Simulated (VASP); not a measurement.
# Al8HRu8 (a cell with a defect) in VASP: single point with r2SCAN

Aim: the single point of Al8HRu8 (a cell with a defect) with r2SCAN.

All numbers are computed with VASP 6.6.1; they aren't measurements. Logs are shortened: lines on timing, memory, paths and dates and some standing lists are left out, and cuts for length are marked.

### 1 The cell of the first run

The cell holds a defect, 17 atoms: a = 6.007 Å, b = 6.007 Å, c = 6.007 Å, α = 90.00°, β = 90.00°, γ = 90.00°.

### 2 Single point, r2SCAN

Input file POSCAR:

```
Al8HRu8
1.0
    6.0068828200      0.0000000000      0.0000000000
    0.0000000000      6.0068828200      0.0000000000
    0.0000000000      0.0000000000      6.0068828200
Al Ru H
8 8 1
Direct
   -0.0009265100      0.0071044900     -0.0131874800
   -0.0009264400      0.0071001900      0.5136224900
   -0.0009288600      0.4978386500      0.0000871500
   -0.0009267900      0.4978434700      0.5003461900
    0.4990738400      0.0015864700     -0.0027258500
    0.4990714500      0.0015788300      0.5031561400
    0.4990739900      0.4953061000     -0.0029418700
    0.4990717400      0.4953105800      0.5033758400
    0.2493925900      0.2477696600      0.2502196100
    0.2495757500      0.2517854100      0.7502147600
    0.2591543400      0.7466544100      0.2502098000
    0.2493867600      0.7484330900      0.7502169800
    0.7487521800      0.2477667000      0.2502192400
    0.7485704700      0.2517852900      0.7502132400
    0.7389929600      0.7466527200      0.2502154300
    0.7487580200      0.7484352400      0.7502182900
   -0.0009269700     -0.1537770100      0.2502218300
```

Input file INCAR.step1:

```
SYSTEM = Al8HRu8
ALGO = Normal
EDIFF = 1E-5
ENCUT = 440
GGA = PE
GGA_COMPAT = .False.
ISMEAR = 1
LASPH = .True.
LCHARG = .False.
LREAL = .False.
LWAVE = .True.
NBANDS = 82
NELM = 120
PREC = Accurate
SIGMA = 0.1
```

Input file INCAR.step2:

```
SYSTEM = Al8HRu8
ALGO = Normal
EDIFF = 1E-6
ENCUT = 440
GGA_COMPAT = .False.
ISIF = 2
ISMEAR = 1
ISTART = 1
LASPH = .True.
LCHARG = .False.
LMIXTAU = .True.
LREAL = .False.
LWAVE = .False.
METAGGA = R2SCAN
NBANDS = 82
NELM = 120
PREC = Accurate
SIGMA = 0.1
```

Input file KPOINTS:

```
k-points
0
Gamma
  3 3 3
  0 0 0
```

Potentials or basis: VASP PAW PBE potentials, release 64 (Al, Ru_pv, H).

Command:

```bash
cat potpaw_PBE.64/Al/POTCAR potpaw_PBE.64/Ru_pv/POTCAR potpaw_PBE.64/H/POTCAR > POTCAR
cp INCAR.step1 INCAR
mpirun -np 1 vasp_std > vasp.out
cp INCAR.step2 INCAR
mpirun -np 1 vasp_std > vasp.out
```

OUTCAR:

```text
SYSTEM = Al8HRu8
   EDIFF = 1E-6
   ENCUT = 440
   ISIF = 2
   ISMEAR = 1
   ISTART = 1
   LASPH = .True.
   LREAL = .False.
   METAGGA = R2SCAN
   NELM = 120
   PREC = Accurate

 ion  position               nearest neighbor table
   1  0.999  0.007  0.987-  17 1.85  10 2.54  14 2.54  16 2.59  12 2.59  13 2.62   9 2.62  11 2.72
                            15 2.72   2 2.84   3 2.95   5 3.00   5 3.00   3 3.06   2 3.16
   2  0.999  0.007  0.514-  17 1.85  14 2.54  10 2.54  12 2.59  16 2.59  13 2.62   9 2.62  15 2.72
                            11 2.72   1 2.84   4 2.95   6 3.00   6 3.00   4 3.06   1 3.16
   3  0.999  0.498  0.000-  14 2.59  10 2.59   9 2.60  13 2.60  16 2.60  12 2.60  15 2.63  11 2.63
                             1 2.95   4 3.00   7 3.00   7 3.00   4 3.00   1 3.06
   4  0.999  0.498  0.500-  14 2.59  10 2.59   9 2.60  13 2.60  12 2.60  16 2.60  15 2.63  11 2.63
                             2 2.95   3 3.00   8 3.00   8 3.00   3 3.00   2 3.06
   5  0.499  0.002  0.997-  14 2.59  10 2.59  11 2.59  15 2.59  13 2.60   9 2.60  16 2.60  12 2.60
                             7 2.97   6 2.97   1 3.00   1 3.00   6 3.04   7 3.04
   6  0.499  0.002  0.503-  10 2.59  14 2.59  11 2.59  15 2.59  13 2.60   9 2.60  12 2.60  16 2.60
                             8 2.97   5 2.97   2 3.00   2 3.00   5 3.04   8 3.04
   7  0.499  0.495  0.997-  14 2.57  10 2.57  11 2.58  15 2.58  16 2.60  12 2.60  13 2.60   9 2.60
                             8 2.97   5 2.97   3 3.00   3 3.00   5 3.04   8 3.04
   8  0.499  0.495  0.503-  10 2.57  14 2.57  15 2.58  11 2.58  12 2.60  16 2.60   9 2.60  13 2.60
                             7 2.97   6 2.97   4 3.00   4 3.00   6 3.04   7 3.04
   9  0.249  0.248  0.250-   6 2.60   5 2.60   8 2.60   7 2.60   4 2.60   3 2.60   2 2.62   1 2.62
                            11 3.00  13 3.00  10 3.00  10 3.00  13 3.01  11 3.01
  10  0.250  0.252  0.750-   2 2.54   1 2.54   8 2.57   7 2.57   4 2.59   3 2.59   5 2.59   6 2.59
                            12 2.98  14 3.00   9 3.00   9 3.00  14 3.01  12 3.02
  11  0.259  0.747  0.250-  17 1.67   7 2.58   8 2.58   5 2.59   6 2.59   3 2.63   4 2.63   1 2.72
                             2 2.72  15 2.88   9 3.00  12 3.00  12 3.00   9 3.01  15 3.12
  12  0.249  0.748  0.750-   2 2.59   1 2.59   8 2.60   7 2.60   6 2.60   5 2.60   4 2.60   3 2.60
                            10 2.98  16 3.00  11 3.00  11 3.00  16 3.01  10 3.02
  13  0.749  0.248  0.250-   5 2.60   6 2.60   7 2.60   8 2.60   3 2.60   4 2.60   1 2.62   2 2.62
                            15 3.00   9 3.00  14 3.00  14 3.00   9 3.01  15 3.01
  14  0.749  0.252  0.750-   2 2.54   1 2.54   8 2.57   7 2.57   4 2.59   3 2.59   5 2.59   6 2.59
                            16 2.98  10 3.00  13 3.00  13 3.00  10 3.01  16 3.02
  15  0.739  0.747  0.250-  17 1.67   7 2.58   8 2.58   6 2.59   5 2.59   4 2.63   3 2.63   2 2.72
                             1 2.72  11 2.88  13 3.00  16 3.00  16 3.00  13 3.01  11 3.12
  16  0.749  0.748  0.750-   2 2.59   1 2.59   7 2.60   8 2.60   5 2.60   6 2.60   3 2.60   4 2.60
                            14 2.98  12 3.00  15 3.00  15 3.00  12 3.01  14 3.02
  17  0.999  0.846  0.250-  15 1.67  11 1.67   2 1.85   1 1.85

  LATTYP: Found a simple cubic cell.
 ALAT       =     6.0068828200

  Lattice vectors:

 A1 = (   6.0068828200,   0.0000000000,   0.0000000000)
 A2 = (   0.0000000000,   6.0068828200,   0.0000000000)
 A3 = (   0.0000000000,   0.0000000000,   6.0068828200)

Analysis of symmetry for initial positions (statically):
=====================================================================
 Subroutine PRICEL returns:
 Original cell was already a primitive cell.

 Routine SETGRP: Setting up the symmetry group for a
 simple cubic supercell.

 Subroutine GETGRP returns: Found  2 space group operations
 (whereof  1 operations were pure point group operations)
 out of a pool of 48 trial point group operations.

The static configuration has the point symmetry C_1 .
 The point group associated with its full space group is C_1h.

Analysis of symmetry for dynamics (positions and initial velocities):
=====================================================================
 Subroutine PRICEL returns:
 Original cell was already a primitive cell.

 Routine SETGRP: Setting up the symmetry group for a
 simple cubic supercell.

 Subroutine GETGRP returns: Found  2 space group operations
 (whereof  1 operations were pure point group operations)
 out of a pool of 48 trial point group operations.

The dynamic configuration has the point symmetry C_1 .
 The point group associated with its full space group is C_1h.

 Subroutine INISYM returns: Found  2 space group operations
 (whereof  1 operations are pure point group operations),
 and found     1 'primitive' translations

----------------------------------------------------------------------------------------

                                     Primitive cell

  volume of cell :     216.7442

[... 67 lines left out ...]

 Subroutine IBZKPT returns following result:
 ===========================================

 Found     10 irreducible k-points:

 Following reciprocal coordinates:
            Coordinates               Weight
  0.000000  0.000000  0.000000      1.000000
  0.333333  0.000000  0.000000      2.000000
  0.000000  0.333333  0.000000      2.000000
  0.000000  0.000000  0.333333      2.000000
  0.333333  0.333333  0.000000      4.000000
  0.000000  0.333333  0.333333      2.000000
  0.333333  0.000000  0.333333      4.000000
  0.000000 -0.333333  0.333333      2.000000
  0.333333  0.333333  0.333333      4.000000
 -0.333333 -0.333333  0.333333      4.000000
   k-points           NKPTS =     10   k-points in BZ     NKDIM =     10   number of bands    NBANDS=     82
   number of dos      NEDOS =    301   number of ions     NIONS =     17
   total plane-waves  NPLWV =  74088
   dimension x,y,z NGX =    42 NGY =   42 NGZ =   42
   dimension x,y,z NGXF=    84 NGYF=   84 NGZF=   84
   ions per type =               8   8   1
   NGX,Y,Z   is equivalent  to a cutoff of  11.62, 11.62, 11.62 a.u.
   NGXF,Y,Z  is equivalent  to a cutoff of  23.25, 23.25, 23.25 a.u.
 SYSTEM =  Al8HRu8
   PREC   = accura    normal or accurate (medium, high low for compatibility)
   ISTART =      1    job   : 0-new  1-cont  2-samecut
   ICHARG =      0    charge: 1-file 2-atom 10-const
   ISPIN  =      1    spin polarized calculation?
   LNONCOLLINEAR =      F non collinear calculations
   LSORBIT =      F    spin-orbit coupling
   LASPH  =      T    aspherical Exc in radial PAW
   ENCUT  =  440.0 eV  32.34 Ry    5.69 a.u.  10.27 10.27 10.27*2*pi/ulx,y,z
   NELM   =    120;   NELMIN=  2; NELMDL=  0     # of ELM steps
   EDIFF  = 0.1E-05   stopping-criterion for ELM
   LREAL  =      F    real-space projection
   EDIFFG = 0.1E-04   stopping-criterion for IOM
   NSW    =      0    number of steps for IOM
   IBRION =     -1    ionic relax: 0-MD 1-quasi-New 2-CG
   NFREE  =      0    steps in history (QN), initial steepest desc. (CG)
   ISIF   =      2    stress and relaxation
   ISYM   =      2    0-nonsym 1-usesym 2-fastsym
   POTIM  = 0.5000    time-step for ionic-motion
   TEBEG  =    0.0;   TEEND  =   0.0 temperature during run
   PSTRESS=    0.0 pullay stress
   NELECT =     137.0000    total number of electrons
   NUPDOWN=      -1.0000    fix difference up-down
   EMIN   =  10.00;   EMAX   =-10.00  energy-range for DOS
   EFERMI =   0.00;   METHOD = LEGACY
   ISMEAR =     1;   SIGMA  =   0.10  broadening in eV -4-tet -1-fermi 0-gaus
   EFERMI_NEDOS =   21; number of points for ismear=-14 and -15
   IALGO  =     38    algorithm
   IMIX   =      4    mixing-type and parameters
     AMIX     =   0.40;   BMIX     =  1.00
     AMIX_MAG =   1.60;   BMIX_MAG =  1.00
  volume/ion in A,a.u.               =      12.75        86.04
  Fermi-wavevector in a.u.,A,eV,Ry     =   1.404966  2.655001 26.856946  1.973930
  Thomas-Fermi vector in A             =   2.527475
   LORBIT       =      0    0 simple, 1 ext, 2 COOP (PROOUT), +10 PAW based schemes
   METAGGA = R2SCAN    functional components
   LHFCALC =     F    Hartree Fock is set to
   AEXX    =    0.0000 exact exchange contribution
   IVDW    =     0    specifies the selected vdW correction
   LEPSILON=     F    determine dielectric tensor
   LRPA    =     F    only Hartree local field effects (RPA)
 non-spin polarized calculation
 Methfessel and Paxton  Order N= 1 SIGMA  =   0.10
  energy-cutoff  :      440.00
  volume of cell :      216.74
 maximum number of plane-waves:      4556
 NGX is ok and might be reduce to    42

 number of electron     137.0000022 magnetization

 Free energy of the ion-electron system (eV)
  ---------------------------------------------------
  ext. energy  EPLUGINS =         0.00000000
  ---------------------------------------------------
  free energy    TOTEN  =      -271.96516178 eV

  energy without entropy =     -271.95347199  energy(sigma->0) =     -271.96126518

 E-fermi :  10.4052     XC(G=0): -13.5949

 val. band max:       10.3942698426   @ k =   0.0000   0.3333   0.3333
 cond. band min:      10.4056534809   @ k =   0.3333   0.0000   0.0000
 fundamental gap:      0.0113836383
 Fermi energy:        10.4052016867

 k-point     1 :       0.0000    0.0000    0.0000
  band No.  band energies     occupation
      1     -33.1002      2.00000
      2     -32.8689      2.00000
      3     -32.8124      2.00000
      4     -32.8027      2.00000
      5     -32.7735      2.00000
      6     -32.7550      2.00000
[... 819 lines left out ...]
     79      15.5922      0.00000
     80      15.8742      0.00000
 [bands above 80 left out]

------------------------ aborting loop because EDIFF is reached ----------------------------------------

  FORCE on cell =-STRESS in cart. coord.  units (eV):
  Direction    XX          YY          ZZ          XY          YZ          ZX
  --------------------------------------------------------------------------------------
  -------------------------------------------------------------------------------------
  Total       -2.8247474     -2.6583520     -1.8478319      0.0000000      0.0002601      0.0000000
  in kB      -20.8805876    -19.6505895    -13.6592097      0.0000000      0.0019228      0.0000000
  external PRESSURE =     -18.0634623 kB  Pullay stress =       0.0000000 kB

 VOLUME and BASIS-vectors are now :
 -----------------------------------------------------------------------------
  energy-cutoff  :      440.00
  volume of cell :      216.74
      direct lattice vectors                 reciprocal lattice vectors
     6.006882820  0.000000000  0.000000000     0.166475696  0.000000000  0.000000000
     0.000000000  6.006882820  0.000000000     0.000000000  0.166475696  0.000000000
     0.000000000  0.000000000  6.006882820     0.000000000  0.000000000  0.166475696

 POSITION                                       TOTAL-FORCE (eV/Angst)
 -----------------------------------------------------------------------------------
      6.00132      0.04268      5.92767        -0.000000      0.010203     -0.011544
      6.00132      0.04265      3.08527        -0.000000      0.010291      0.011773
      6.00130      2.99046      0.00052        -0.000000     -0.031788     -0.025526
      6.00132      2.99049      3.00552        -0.000000     -0.031813      0.025586
      2.99788      0.00953      5.99051        -0.000000      0.010229     -0.011804
      2.99786      0.00948      3.02240        -0.000000      0.010346      0.011861
[... 9 lines left out ...]
      4.49770      4.49576      4.50647         0.012939     -0.001852      0.000028
      6.00131      5.08316      1.50305        -0.000000     -0.020986     -0.000143
 -----------------------------------------------------------------------------------
    total drift:                                0.004297      0.000165      0.000444

  FREE ENERGIE OF THE ION-ELECTRON SYSTEM (eV)
  ---------------------------------------------------
  free  energy   TOTEN  =      -271.9651617799 eV

  energy  without entropy=     -271.9534719894  energy(sigma->0) =     -271.96126518
```

Wall time 18 min (1 thread of Oxide Virtual Turin-like, shared host); peak memory 0.31 GiB.

What came out:

- Free energy: -271.9652 eV
- Pressure: -1.8 GPa
- Largest force: 0.063 eV/Å
- Band gap on the k mesh: zero (an odd number of electrons rules out a gap without spin polarisation)

Forces on the atoms (eV/Å):
```
Al   0.000  0.010 -0.012
Al   0.000  0.010  0.012
Al   0.000 -0.032 -0.026
Al   0.000 -0.032  0.026
Al   0.000  0.010 -0.012
Al   0.000  0.010  0.012
Al   0.000 -0.011 -0.017
Al   0.000 -0.011  0.016
Ru  -0.009 -0.001  0.000
Ru  -0.033  0.001  0.000
Ru  -0.053  0.035  0.000
Ru  -0.013 -0.002  0.000
Ru   0.009 -0.001  0.000
Ru   0.033  0.001  0.000
Ru   0.053  0.035  0.000
Ru   0.013 -0.002  0.000
H    0.000 -0.021  0.000
```

Caveat: the PAW data sets were made with another functional, which shifts forces and pressure a little.
